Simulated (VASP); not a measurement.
Set up this calculation in VASP 6.6.1, as the native input.

```yaml
Task: single point
Functional: PBEsol
Potentials_or_basis: VASP PAW PBE potentials, release 64 (Mg)
Cutoff: 600 eV
k_mesh: 9 × 9 × 9
Occupations: fermi-dirac, width 0.05 eV
Spin: no spin polarisation
Dipole_correction: no
Further_INCAR_settings: ALGO = Normal; EDIFF = 1e-06; NBANDS = 9
```

The structure of Mg lies in POSCAR:

```
Mg
1.0
    0.0000000000      3.0606187252      3.0606187252
    3.0606187252      0.0000000000      3.0606187252
    3.0606187252      3.0606187252      0.0000000000
Mg
2
Direct
   -0.0875000000     -0.1375000000     -0.1375000000
    0.0875000000      0.1375000000      0.1375000000
```

This cell differs from its parent crystal: shortest bond scaled by 1.1.

One way to write it, as run:

INCAR

```
ALGO = Normal
EDIFF = 1E-6
ENCUT = 600
GGA = PS
GGA_COMPAT = F
ISIF = 2
ISMEAR = -1
LASPH = T
LCHARG = F
LREAL = F
LWAVE = F
NBANDS = 9
NELM = 120
PREC = Accurate
SIGMA = 0.05
```

KPOINTS

```
k-points
0
Gamma
  9 9 9
```

Potentials or basis: VASP PAW PBE potentials, release 64 (Mg).

Launch:

```bash
$ cat potpaw_PBE.64/Mg/POTCAR > POTCAR
$ mpirun -np 1 vasp_std > vasp.out
```

Results of the run:

```yaml
Pressure: 7.1 GPa
Largest_force: 0.590 eV/Å
Band_gap_on_the_k_mesh: zero (bands 2 and 3 overlap by 4.84 eV)
```

Caveat: the cell differs from its parent crystal (shortest bond scaled by 1.1); the cell stands under pressure; the PAW data sets were made with another functional, which shifts forces and pressure a little.

Run time: 33 s on 1 thread of Intel(R) Xeon(R) Processor (Emerald Rapids) (shared host), peak memory 0.22 GiB.
